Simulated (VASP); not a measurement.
# C7N (Fm-3m) in VASP: single point with PBE

Aim: the single point of C7N with PBE.

Everything below comes from runs of VASP 6.6.1. Logs are shortened: lines on timing, memory, paths and dates and some standing lists are left out, and cuts for length are marked.

## (1) The cell of the first run

Symmetry: Fm-3m, No. 225, cubic system. Conventional cell: a = 7.198 Å, b = 7.198 Å, c = 7.198 Å, α = 90.00°, β = 90.00°, γ = 90.00°. C (site symmetry mmm) has 10 C at 2.54 Å and 2 N at 2.54 Å within 3.4 Å. C (site symmetry m-3m) has 12 C at 2.54 Å within 3.4 Å. N (site symmetry m-3m) has 12 C at 2.54 Å within 3.4 Å.

The cell was generated, and may not be a known phase.

## (2) Single point, PBE

INCAR

```
SYSTEM = C7N
PREC = Accurate
ENCUT = 600
EDIFF = 1E-6
ISMEAR = 0
SIGMA = 0.1
LREAL = .False.
LASPH = .True.
NELM = 120
ALGO = Normal
ISIF = 2
LWAVE = .False.
LCHARG = .False.
GGA = PE
NBANDS = 26
GGA_COMPAT = .False.
```

KPOINTS

```
Automatic mesh
0
Gamma
  4 4 4
  0 0 0
```

POSCAR

```
C7N
1.0
    0.0000000000      3.5989283300      3.5989283300
    3.5989283300      0.0000000000      3.5989283300
    3.5989283300      3.5989283300      0.0000000000
C N
7 1
Direct
    0.5000000000      0.0000000000      0.0000000000
    0.0000000000      0.5000000000      0.5000000000
    0.0000000000      0.5000000000      0.0000000000
    0.5000000000      0.0000000000      0.5000000000
    0.0000000000      0.0000000000      0.5000000000
    0.5000000000      0.5000000000      0.0000000000
    0.5000000000      0.5000000000      0.5000000000
    0.0000000000      0.0000000000      0.0000000000
```

Potentials or basis: VASP PAW PBE potentials, release 64 (C, N).

Started as:

```
> cat potpaw_PBE.64/C/POTCAR potpaw_PBE.64/N/POTCAR > POTCAR
> mpirun -np 1 vasp_std > vasp.out
```

OUTCAR:

```text
SYSTEM = C7N
   PREC = Accurate
   ENCUT = 600
   EDIFF = 1E-6
   ISMEAR = 0
   LREAL = .False.
   LASPH = .True.
   NELM = 120
   ISIF = 2
   GGA = PE

 ion  position               nearest neighbor table
   1  0.500  0.000  0.000-
   2  0.000  0.500  0.500-
   3  0.000  0.500  0.000-
   4  0.500  0.000  0.500-
   5  0.000  0.000  0.500-
   6  0.500  0.500  0.000-
   7  0.500  0.500  0.500-
   8  0.000  0.000  0.000-

  LATTYP: Found a face centered cubic cell.
 ALAT       =     7.1978566600

  Lattice vectors:

 A1 = (   0.0000000000,   3.5989283300,   3.5989283300)
 A2 = (   3.5989283300,   0.0000000000,   3.5989283300)
 A3 = (   3.5989283300,   3.5989283300,   0.0000000000)

Analysis of symmetry for initial positions (statically):
=====================================================================
 Subroutine PRICEL returns:
 Original cell was already a primitive cell.

 Routine SETGRP: Setting up the symmetry group for a
 face centered cubic supercell.

 Subroutine GETGRP returns: Found 48 space group operations
 (whereof 48 operations were pure point group operations)
 out of a pool of 48 trial point group operations.

The static configuration has the point symmetry O_h .

Analysis of symmetry for dynamics (positions and initial velocities):
=====================================================================
 Subroutine PRICEL returns:
 Original cell was already a primitive cell.

 Routine SETGRP: Setting up the symmetry group for a
 face centered cubic supercell.

 Subroutine GETGRP returns: Found 48 space group operations
 (whereof 48 operations were pure point group operations)
 out of a pool of 48 trial point group operations.

The dynamic configuration has the point symmetry O_h .

 Subroutine INISYM returns: Found 48 space group operations
 (whereof 48 operations are pure point group operations),
 and found     1 'primitive' translations

----------------------------------------------------------------------------------------

                                     Primitive cell

  volume of cell :      93.2287

  direct lattice vectors                    reciprocal lattice vectors
     0.000000000  3.598928330  3.598928330    -0.138930246  0.138930246  0.138930246
     3.598928330  0.000000000  3.598928330     0.138930246 -0.138930246  0.138930246
     3.598928330  3.598928330  0.000000000     0.138930246  0.138930246 -0.138930246

  length of vectors
     5.089653254  5.089653254  5.089653254     0.240634246  0.240634246  0.240634246

  position of ions in fractional coordinates (direct lattice)
     0.500000000  0.000000000  0.000000000
     0.000000000  0.500000000  0.500000000
     0.000000000  0.500000000  0.000000000
     0.500000000  0.000000000  0.500000000
     0.000000000  0.000000000  0.500000000
     0.500000000  0.500000000  0.000000000
     0.500000000  0.500000000  0.500000000
     0.000000000  0.000000000  0.000000000

  ion indices of the primitive-cell ions
   primitive index   ion index
                 1           1
                 2           2
                 3           3
                 4           4
                 5           5
                 6           6
                 7           7
                 8           8

----------------------------------------------------------------------------------------

 KPOINTS: Automatic mesh

Automatic generation of k-mesh.
 Grid dimensions read from file:
 generate k-points for:    4    4    4

 Generating k-lattice:

  Cartesian coordinates                     Fractional coordinates (reciprocal lattice)
    -0.034732562  0.034732562  0.034732562     0.250000000  0.000000000  0.000000000
     0.034732562 -0.034732562  0.034732562     0.000000000  0.250000000  0.000000000
     0.034732562  0.034732562 -0.034732562     0.000000000  0.000000000  0.250000000

  Length of vectors
     0.060158561  0.060158561  0.060158561

  Shift w.r.t. Gamma in fractional coordinates (k-lattice)
     0.000000000  0.000000000  0.000000000

 Subroutine IBZKPT returns following result:
 ===========================================

 Found      8 irreducible k-points:

 Following reciprocal coordinates:
            Coordinates               Weight
  0.000000  0.000000  0.000000      1.000000
  0.250000  0.000000  0.000000      8.000000
  0.500000  0.000000  0.000000      4.000000
  0.250000  0.250000  0.000000      6.000000
  0.500000  0.250000  0.000000     24.000000
 -0.250000  0.250000  0.000000     12.000000
  0.500000  0.500000  0.000000      3.000000
 -0.250000  0.500000  0.250000      6.000000
   k-points           NKPTS =      8   k-points in BZ     NKDIM =      8   number of bands    NBANDS=     26
   number of dos      NEDOS =    301   number of ions     NIONS =      8
   total plane-waves  NPLWV =  74088
   dimension x,y,z NGX =    42 NGY =   42 NGZ =   42
   dimension x,y,z NGXF=    84 NGYF=   84 NGZF=   84
   ions per type =               7   1
   NGX,Y,Z   is equivalent  to a cutoff of  13.72, 13.72, 13.72 a.u.
   NGXF,Y,Z  is equivalent  to a cutoff of  27.44, 27.44, 27.44 a.u.
 SYSTEM =  C7N
   PREC   = accura    normal or accurate (medium, high low for compatibility)
   ISTART =      0    job   : 0-new  1-cont  2-samecut
   ICHARG =      2    charge: 1-file 2-atom 10-const
   ISPIN  =      1    spin polarized calculation?
   LNONCOLLINEAR =      F non collinear calculations
   LSORBIT =      F    spin-orbit coupling
   LASPH  =      T    aspherical Exc in radial PAW
   ENCUT  =  600.0 eV  44.10 Ry    6.64 a.u.  10.17 10.17 10.17*2*pi/ulx,y,z
   NELM   =    120;   NELMIN=  2; NELMDL= -5     # of ELM steps
   EDIFF  = 0.1E-05   stopping-criterion for ELM
   LREAL  =      F    real-space projection
   EDIFFG = 0.1E-04   stopping-criterion for IOM
   NSW    =      0    number of steps for IOM
   IBRION =     -1    ionic relax: 0-MD 1-quasi-New 2-CG
   NFREE  =      0    steps in history (QN), initial steepest desc. (CG)
   ISIF   =      2    stress and relaxation
   ISYM   =      2    0-nonsym 1-usesym 2-fastsym
   POTIM  = 0.5000    time-step for ionic-motion
   TEBEG  =    0.0;   TEEND  =   0.0 temperature during run
   PSTRESS=    0.0 pullay stress
   NELECT =      33.0000    total number of electrons
   NUPDOWN=      -1.0000    fix difference up-down
   EMIN   =  10.00;   EMAX   =-10.00  energy-range for DOS
   EFERMI =   0.00;   METHOD = LEGACY
   ISMEAR =     0;   SIGMA  =   0.10  broadening in eV -4-tet -1-fermi 0-gaus
   EFERMI_NEDOS =   21; number of points for ismear=-14 and -15
   IALGO  =     38    algorithm
   IMIX   =      4    mixing-type and parameters
     AMIX     =   0.40;   BMIX     =  1.00
     AMIX_MAG =   1.60;   BMIX_MAG =  1.00
  volume/ion in A,a.u.               =      11.65        78.64
  Fermi-wavevector in a.u.,A,eV,Ry     =   1.158056  2.188409 18.246692  1.341094
  Thomas-Fermi vector in A             =   2.294662
   LORBIT       =      0    0 simple, 1 ext, 2 COOP (PROOUT), +10 PAW based schemes
   GGA     = PE    functional components
   LHFCALC =     F    Hartree Fock is set to
   AEXX    =    0.0000 exact exchange contribution
   IVDW    =     0    specifies the selected vdW correction
   LEPSILON=     F    determine dielectric tensor
   LRPA    =     F    only Hartree local field effects (RPA)
 non-spin polarized calculation
 Gauss-broadening in eV      SIGMA  =   0.10
  energy-cutoff  :      600.00
  volume of cell :       93.23
 maximum number of plane-waves:      3138
 NGX is ok and might be reduce to    42

 number of electron      32.9999999 magnetization

 Free energy of the ion-electron system (eV)
  ---------------------------------------------------
  ext. energy  EPLUGINS =         0.00000000
  ---------------------------------------------------
  free energy    TOTEN  =       -32.36393267 eV

  energy without entropy =      -32.36326553  energy(sigma->0) =      -32.36359910

 E-fermi :   2.2435     XC(G=0): -10.5071

 val. band max:        2.0353048395   @ k =   0.5000   0.2500   0.0000
 cond. band min:       2.4219402815   @ k =   0.2500   0.0000   0.0000
 fundamental gap:      0.3866354420
 Fermi energy:         2.2434545874

 k-point     1 :       0.0000    0.0000    0.0000
  band No.  band energies     occupation
      1     -12.1028      2.00000
      2      -8.9728      2.00000
      3      -6.1410      2.00000
      4      -6.1410      2.00000
      5      -6.1410      2.00000
      6      -4.7787      2.00000
[... 18 lines left out ...]
     25       6.1591      0.00000
     26       6.1919      0.00000

 k-point     2 :       0.2500    0.0000    0.0000
  band No.  band energies     occupation
      1     -11.7697      2.00000
      2      -9.1871      2.00000
      3      -7.3201      2.00000
      4      -6.0962      2.00000
      5      -6.0962      2.00000
      6      -5.3216      2.00000
[... 18 lines left out ...]
     25       5.3850      0.00000
     26       5.3856      0.00000

 k-point     3 :       0.5000    0.0000    0.0000
  band No.  band energies     occupation
      1     -11.2294      2.00000
      2      -9.7254      2.00000
      3      -7.9922      2.00000
      4      -5.7355      2.00000
      5      -5.7355      2.00000
      6      -5.7281      2.00000
[... 18 lines left out ...]
     25       4.9632      0.00000
     26       5.0025      0.00000

 k-point     4 :       0.2500    0.2500    0.0000
  band No.  band energies     occupation
      1     -11.6635      2.00000
      2      -9.1436      2.00000
      3      -6.7163      2.00000
      4      -6.6994      2.00000
      5      -6.6994      2.00000
      6      -6.5381      2.00000
[... 18 lines left out ...]
     25       4.8851      0.00000
     26       5.6320      0.00000

 k-point     5 :       0.5000    0.2500    0.0000
  band No.  band energies     occupation
      1     -11.1456      2.00000
      2      -9.3294      2.00000
      3      -8.2302      2.00000
      4      -7.2822      2.00000
      5      -6.7304      2.00000
      6      -5.7190      2.00000
[... 18 lines left out ...]
     25       4.5664      0.00000
     26       4.7995      0.00000

 k-point     6 :      -0.2500    0.2500    0.0000
  band No.  band energies     occupation
      1     -11.3218      2.00000
      2      -9.3191      2.00000
      3      -8.1188      2.00000
      4      -7.0710      2.00000
      5      -6.0803      2.00000
      6      -5.6246      2.00000
[... 18 lines left out ...]
     25       4.6710      0.00000
     26       4.9987      0.00000

 k-point     7 :       0.5000    0.5000    0.0000
  band No.  band energies     occupation
      1     -11.0006      2.00000
      2      -9.1731      2.00000
      3      -8.2498      2.00000
      4      -7.1156      2.00000
      5      -7.0905      2.00000
      6      -7.0905      2.00000
[... 18 lines left out ...]
     25       4.6474      0.00000
     26       4.6474      0.00000

 k-point     8 :      -0.2500    0.5000    0.2500
  band No.  band energies     occupation
      1     -10.9635      2.00000
      2      -8.6353      2.00000
      3      -8.6353      2.00000
      4      -8.6091      2.00000
      5      -6.4146      2.00000
      6      -4.9916      2.00000
[... 18 lines left out ...]
     25       4.4196      0.00000
     26       4.5009      0.00000

------------------------ aborting loop because EDIFF is reached ----------------------------------------

  FORCE on cell =-STRESS in cart. coord.  units (eV):
  Direction    XX          YY          ZZ          XY          YZ          ZX
  --------------------------------------------------------------------------------------
  -------------------------------------------------------------------------------------
  Total      -16.6851465    -16.6851465    -16.6851465     -0.0000000      0.0000000     -0.0000000
  in kB     -286.7418067   -286.7418067   -286.7418067     -0.0000000      0.0000000     -0.0000000
  external PRESSURE =    -286.7418067 kB  Pullay stress =       0.0000000 kB

 VOLUME and BASIS-vectors are now :
 -----------------------------------------------------------------------------
  energy-cutoff  :      600.00
  volume of cell :       93.23
      direct lattice vectors                 reciprocal lattice vectors
     0.000000000  3.598928330  3.598928330    -0.138930246  0.138930246  0.138930246
     3.598928330  0.000000000  3.598928330     0.138930246 -0.138930246  0.138930246
     3.598928330  3.598928330  0.000000000     0.138930246  0.138930246 -0.138930246

 POSITION                                       TOTAL-FORCE (eV/Angst)
 -----------------------------------------------------------------------------------
      0.00000      1.79946      1.79946        -0.000000      0.000000      0.000000
      3.59893      1.79946      1.79946        -0.000000     -0.000000     -0.000000
      1.79946      0.00000      1.79946         0.000000     -0.000000      0.000000
      1.79946      3.59893      1.79946        -0.000000      0.000000      0.000000
      1.79946      1.79946      0.00000         0.000000     -0.000000     -0.000000
      1.79946      1.79946      3.59893         0.000000     -0.000000     -0.000000
      3.59893      3.59893      3.59893         0.000000     -0.000000      0.000000
      0.00000      0.00000      0.00000         0.000000     -0.000000      0.000000
 -----------------------------------------------------------------------------------
    total drift:                               -0.000000     -0.000000      0.000000

  FREE ENERGIE OF THE ION-ELECTRON SYSTEM (eV)
  ---------------------------------------------------
  free  energy   TOTEN  =       -32.3639326654 eV

  energy  without entropy=      -32.3632655328  energy(sigma->0) =      -32.36359910
```

Run time: 39 s. Hardware: 1 thread of Intel Xeon 8481C, shared host; peak memory 0.24 GiB.

What came out:

| Quantity | Value |
| --- | --- |
| Free energy | -32.3639 eV |
| Pressure | -28.7 GPa |
| Band gap on the k mesh | zero (an odd number of electrons rules out a gap without spin polarisation) |

Levels at points of the mesh, in eV from the Fermi level:
```csv
k point,band 13,band 14,band 15,band 16,band 17,band 18
"(0.00, 0.00, 0.00)",-3.77,-3.77,-3.77,1.07,1.07,1.07
"(0.50, 0.00, 0.00)",-2.58,-2.58,-0.41,0.52,0.83,0.90
"(0.50, 0.50, 0.00)",-1.43,-1.10,-1.10,-0.99,-0.74,0.30
```

Caveat: the k points lie up to 0.38 Å⁻¹ apart, too coarse for converged energies and pressures of a metal; an odd number of electrons without spin polarisation forces a metal; a magnetic or distorted state may lie lower.

The gap in the log of VASP goes by the Fermi energy; the results here count the filled bands.